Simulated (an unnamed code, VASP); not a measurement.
# Two plane-wave programs on Ta

```xyz
4
Lattice="4.6271 0.0000 0.0000 -2.3135 4.0072 0.0000 0.0000 0.0000 4.8484" Properties=species:S:1:pos:R:3 pbc="T T T"
Ta    0.0000    0.0000    1.2121
Ta    0.0000    0.0000    3.6363
Ta    0.0000    2.6714    3.6363
Ta    2.3135    1.3357    1.2121
```

Alike in both runs: functional PBE; k mesh 6 × 6 × 4; occupations gaussian, width 0.1 eV; no spin polarisation.

The unnamed code relaxed the structure, and its values are those at the end. VASP's run is a single point on that final structure, the one shown.

|  | VASP | unnamed code |
| --- | --- | --- |
| version | VASP 6.6.1 | unnamed code |
| potentials or method | VASP PAW PBE potentials, release 64 (Ta_pv) | scalar-relativistic, plane waves, PAW |
| plane-wave cutoff (eV) | 520 | 420 |
| valence electrons in the cell | 44 | 52 |

```csv
,VASP,unnamed code,unnamed code less VASP
gap on the k mesh at the Fermi level (eV),none,none,-
pressure (GPa),0.2,0.0,-0.17
```

A gap of «none» marks a metal or a gap that the smearing closes. VASP's potentials hold 44 valence electrons a cell and the unnamed code's 52, so a difference there can come from the potentials and not from the codes.

Neither program's run includes spin-orbit coupling.
